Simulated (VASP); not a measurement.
Here is a VASP 6.6.1 calculation.

Contents of INCAR:

```
SYSTEM = HoZn2O
ALGO     = Normal         ! electronic algorithm
EDIFF    = 1E-7           ! SCF threshold, eV
EDIFFG   = -0.01          ! ionic threshold
ENCUT    = 600            ! plane-wave cutoff, eV
GGA      = PE             ! functional
GGA_COMPAT= .False.      
IBRION   = 2              ! ionic algorithm
ISIF     = 3              ! what is computed and relaxed
ISMEAR   = 0              ! smearing method
LASPH    = .True.         ! aspherical terms in the spheres
LCHARG   = .False.        ! write CHGCAR
LMAXMIX  = 6              ! l up to which the mixer works
LREAL    = .False.        ! projectors in reciprocal space
LWAVE    = .False.        ! write WAVECAR
NELM     = 200            ! most SCF steps
NELMIN   = 4            
NSW      = 100            ! ionic steps
PREC     = Accurate       ! precision mode
SIGMA    = 0.1            ! smearing width, eV
```

Contents of KPOINTS:

```
k-points
0
Gamma
  14 14 8
  0 0 0
```

Contents of POSCAR:

```
HoZn2O
1.0
    3.3338549528      0.0000000000      0.0000000000
    0.0000000000      3.3338549528      0.0000000000
    0.0000000000      0.0000000000      6.3086734568
Ho Zn O
1 2 1
Direct
    0.5000000000      0.5000000000      0.0000000000
    0.0000000000      0.5000000000      0.5000000000
    0.5000000000      0.0000000000      0.5000000000
    0.0000000000      0.0000000000      0.0000000000
```

Potentials or basis: VASP PAW PBE potentials, release 64 (Ho_3, Zn, O), 4f in core.

Run with:

```sh
$ cat potpaw_PBE.64/Ho_3/POTCAR potpaw_PBE.64/Zn/POTCAR potpaw_PBE.64/O/POTCAR > POTCAR
$ mpirun -np 1 vasp_std > vasp.out
```

**Question.** Estimate the relaxed volume.

**Answer.** 17.58 Å³/atom.

**Question.** What does it give for the relaxed cell?

**Answer.** a = 3.339 Å, b = 3.339 Å, c = 6.309 Å, α = 90.00°, β = 90.00°, γ = 90.00°.

**Question.** Predict the space group after relaxing (to 0.1 Å).

**Answer.** P4/mmm (No. 123).

Final structure:
```xyz
4
Lattice="3.3385 0.0000 0.0000 0.0000 3.3385 0.0000 0.0000 0.0000 6.3086" Properties=species:S:1:pos:R:3 pbc="T T T"
Ho    1.6693    1.6693    0.0000
Zn    0.0000    1.6693    3.1543
Zn    1.6693    0.0000    3.1543
O     0.0000    0.0000    0.0000
```

Caveat: the highest band is partly filled, so the run has too few bands; spin-orbit coupling is left out, which moves the levels of the heavy elements; the 4f electrons are frozen in the core, so they carry no moment and show no levels; an odd number of electrons without spin polarisation forces a metal; a magnetic or distorted state may lie lower; the run has no spin polarisation. Spin polarisation is off, so any magnetic state and its effect on volume and gap are missing.

Cost: the PBE cell relaxation behind this (4 atoms in its input) needed 5.7 min of wall time on one MPI rank of Intel Xeon 6975P-C (Granite Rapids). The host was shared with other jobs, which can slow a run.
